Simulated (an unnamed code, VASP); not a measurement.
## Two plane-wave programs on Mg2B3

```
Mg B
1.0
     3.65656    0.00000    0.00000
    -1.82828    3.16667    0.00000
     0.00000    0.00000    4.47972
Mg B
2 3
Direct
  0.33333 0.66667 0.16000
  0.66667 0.33333 0.84000
  0.00000 0.00000 0.00000
  0.33333 0.66667 0.63300
  0.66667 0.33333 0.36700
```

Change from the starting cell: species swapped into the Ga3Pt2 type (P-3m1, No. 164).

Alike in both runs: task single point; functional PBE; k mesh 6 × 6 × 4; occupations gaussian, width 0.1 eV; no spin polarisation.

|  | VASP | unnamed code |
| --- | --- | --- |
| version | VASP 6.6.1 | unnamed code |
| potentials or method | VASP PAW PBE potentials, release 64 (Mg, B) | scalar-relativistic, plane waves, PAW |
| plane-wave cutoff (eV) | 520 | 420 |
| valence electrons in the cell | 13 | 29 |

```csv
,VASP,unnamed code,unnamed code less VASP
gap on the k mesh at the Fermi level (eV),none,none,-
pressure (GPa),21.8,21.5,-0.29
"traceless stress, the component that is largest in VASP (GPa)",5.41,5.33,-0.080
rms of the force components (eV/Å),0.251,0.249,-0.0024
```

Atom by atom the forces differ by 0.005 eV/Å (rms over components). A gap of «none» marks a metal or a gap that the smearing closes. VASP's potentials hold 13 valence electrons a cell and the unnamed code's 29, so a difference there can come from the potentials and not from the codes.

Cost of the runs:

- unnamed code: 1.1 s of wall time on 1 thread of an Arm Neoverse V2, started by `dft run input.yaml --threads 1 --pin off --max-ram 2560MiB --backend cpu --events-out ev --progress --plain --runs-dir out`.

Each time is that of a single run on a host shared with other jobs, which can slow it. A time includes anything else that the run computed. The unnamed code was a development build.
